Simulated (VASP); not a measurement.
Wanted: the native input for a VASP 6.6.1 run.

* Task: single point
* Functional: PBE
* Potentials or basis: VASP PAW PBE potentials, release 64 (In_d, Sb)
* Cutoff: 400 eV
* k mesh: 12 × 12 × 12
* Occupations: gaussian, width 0.1 eV
* Spin: no spin polarisation
* Dipole correction: no
* k mesh for the DOS: 18 × 18 × 18
* Occupations for the DOS: tetrahedron
* Further INCAR settings: ALGO = Normal; EDIFF = 1e-06

The system is InSb.

```
In Sb
1.0
     0.00000    3.31760    3.31760
     3.31760    0.00000    3.31760
     3.31760    3.31760    0.00000
In Sb
1 1
Direct
  0.00000 0.00000 0.00000
  0.25000 0.25000 0.25000
```

The input as run:

POSCAR

```
InSb
1.0
    0.0000000000      3.3175969551      3.3175969551
    3.3175969551      0.0000000000      3.3175969551
    3.3175969551      3.3175969551      0.0000000000
In Sb
1 1
Direct
    0.0000000000      0.0000000000      0.0000000000
    0.2500000000      0.2500000000      0.2500000000
```

INCAR.step1

```
ALGO = Normal
EDIFF = 1E-6
ENCUT = 400
GGA = PE
GGA_COMPAT = F
ISIF = 2
ISMEAR = 0
LASPH = T
LCHARG = T
LORBIT = 11
LREAL = F
LWAVE = F
NBANDS = 16
NEDOS = 2001
NELM = 120
PREC = Accurate
SIGMA = 0.1
```

KPOINTS.step1

```
k-points
0
Gamma
  12 12 12
```

INCAR.step2

```
ALGO = Normal
EDIFF = 1E-6
ENCUT = 400
GGA = PE
GGA_COMPAT = F
ICHARG = 11
ISIF = 2
ISMEAR = -5
LASPH = T
LCHARG = F
LORBIT = 10
LREAL = F
LWAVE = F
NEDOS = 1001
NELM = 120
PREC = Accurate
SIGMA = 0.1
```

KPOINTS.step2

```
k-points
0
Gamma
  18 18 18
```

Potentials or basis: VASP PAW PBE potentials, release 64 (In_d, Sb).

The run is started by

```console
$ cat potpaw_PBE.64/In_d/POTCAR potpaw_PBE.64/Sb/POTCAR > POTCAR
$ cp INCAR.step1 INCAR
$ cp KPOINTS.step1 KPOINTS
$ mpirun -np 1 vasp_std > vasp.out
$ cp INCAR.step2 INCAR
$ cp KPOINTS.step2 KPOINTS
$ mpirun -np 1 vasp_std > vasp.out
```

It gave:

```yaml
Valence_electrons_inside_the_program's_atomic_spheres: In 11.39; Sb 2.46
```

It took 79 s on 1 thread of Intel(R) Xeon(R) Processor (Emerald Rapids), with other jobs on the host, peak memory 0.28 GiB.
